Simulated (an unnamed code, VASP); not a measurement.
**Two plane-wave programs on Pt**

The input INCAR:

```
ALGO = Normal
EDIFF = 1E-7
EDIFFG = -0.005
ENCUT = 500
GGA = PE
GGA_COMPAT = False
IBRION = 2
ISIF = 3
ISMEAR = -1
LASPH = True
LCHARG = False
LREAL = False
LWAVE = False
NELM = 120
NELMIN = 4
NSW = 60
PREC = Accurate
SIGMA = 0.05
```

File KPOINTS:

```
k-points
0
Gamma
  14 14 14
```

File POSCAR:

```
Pt
1.0
    0.0000000000      2.6951100335      2.6951100335
    2.6951100335      0.0000000000      2.6951100335
    2.6951100335      2.6951100335      0.0000000000
Pt
2
Direct
   -0.1250000000     -0.1250000000     -0.1250000000
    0.1250000000      0.1250000000      0.1250000000
```

Input for the unnamed code:

```yaml
crystal:
  lattice:
    - [0.0, 2.6951100335, 2.6951100335]
    - [2.6951100335, 0.0, 2.6951100335]
    - [2.6951100335, 2.6951100335, 0.0]
  atoms:
    - { symbol: Pt, position: [-0.125, -0.125, -0.125] }
    - { symbol: Pt, position: [0.125, 0.125, 0.125] }
kpoints:
  mp_grid: { grid: [14, 14, 14] }
scf:
  occupations: { method: fermi_dirac, width: 0.05 }
hamiltonian:
  xc: pbe
  pseudopotentials: { kind: paw }
output:
  forces: true
  stress: true
  write_density: true
  write_potential: true
  elf: true
  volumetric_format: npy
relax:
  f_tol: 0.005
  max_steps: 40
  cell: {}
```

Alike in both runs: task relaxation of cell and atoms; functional PBE; k mesh 14 × 14 × 14; occupations fermi-dirac, width 0.05 eV; no spin polarisation.

|  | VASP | unnamed code |
| --- | --- | --- |
| version | VASP 6.6.1 | unnamed code |
| potentials or method | VASP PAW PBE potentials, release 64 (Pt) | PAW with the unnamed code's default frozen-core files, scalar-relativistic |
| plane-wave cutoff (eV) | 500 | 420 |
| valence electrons in the cell | 20 | 36 |

```tsv
	VASP	unnamed code	unnamed code less VASP
relaxed volume (Å³/atom)	24.01	24.08	+0.072
relaxed cell length with the largest relative difference (Å)	4.080	4.084	+0.0041
```

VASP's potentials hold 20 valence electrons a cell and the unnamed code's 36, so a difference there can come from the potentials and not from the codes.

Neither program's run includes spin-orbit coupling. Noted on VASP's run: the volume moved by over 15 %.

Time and hardware:

|  | unnamed code | VASP |
| --- | --- | --- |
| wall time | 17 s | not given |
| run on | 1 thread | 1 core |
| processor | Intel Xeon 6975P-C (Granite Rapids) | Intel Xeon 8259CL |
| launch command | `dft run input.yaml --threads 1 --pin off --max-ram 2048MiB --backend cpu --events-out ev --progress --plain --runs-dir out` | `mpirun -np 1 vasp_std > vasp.out` |

Each run was timed once on a shared host, so it is rough. The unnamed code's time covers its whole relaxation, of 8 steps. The unnamed code was a development build.
